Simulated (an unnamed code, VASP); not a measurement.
**Two plane-wave programs on Si3C**

```
CELL_PARAMETERS angstrom
2.65171 0.00000 0.00000
0.00000 2.65171 0.00000
0.00000 0.00000 7.08248
ATOMIC_POSITIONS crystal
Si 0.00000 0.00000 0.00000
Si 0.50000 0.50000 0.33130
Si 0.50000 0.50000 0.66870
C 0.00000 0.00000 0.50000
```

Alike in both runs: task relaxation of cell and atoms; functional PBE; k mesh 6 × 6 × 4; occupations gaussian, width 0.1 eV; no spin polarisation.

|  | VASP | unnamed code |
| --- | --- | --- |
| version | VASP 6.6.1 | unnamed code |
| potentials or method | VASP PAW PBE potentials, release 64 (Si, C) | scalar-relativistic, plane waves, PAW |
| plane-wave cutoff (eV) | 600 | 420 |
| valence electrons in the cell | 16 | 16 |

The unnamed code gave:

```
gap on the k mesh at the Fermi level, each at its own relaxed structure (eV)  : none
relaxed volume (Å³/atom)                                                      : 12.49
relaxed length of the cell vector where the two differ most in proportion (Å) : 7.107
```

Question: What did VASP give for the same quantities?

Answer: gap on the k mesh at the Fermi level, each at its own relaxed structure (eV): none; relaxed volume (Å³/atom): 12.48; relaxed length of the cell vector where the two differ most in proportion (Å): 7.103.

A gap of «none» marks a metal or a gap that the smearing closes.

The k mesh is coarse, so the values compare programs but aren't converged. Noted on VASP's run: too few bands were computed for a metal, which touches its energy and stress.

Run times:

|  | VASP | unnamed code |
| --- | --- | --- |
| wall time | not given | 8.6 s |
| run on | 1 core | 1 thread |
| processor | Intel Xeon 6975P-C (Granite Rapids) | Intel Xeon at 2.7 GHz |
| launch command | `mpirun -np 1 vasp_std > vasp.out` | `dft run input.yaml --threads 1 --pin off --max-ram 2560MiB --backend cpu --events-out ev --progress --plain --runs-dir out` |

Each time is that of a single run on a shared host, so it is rough. The unnamed code's time covers its whole relaxation, of 4 steps. The unnamed code was a development build. These times show the scale of the cost.
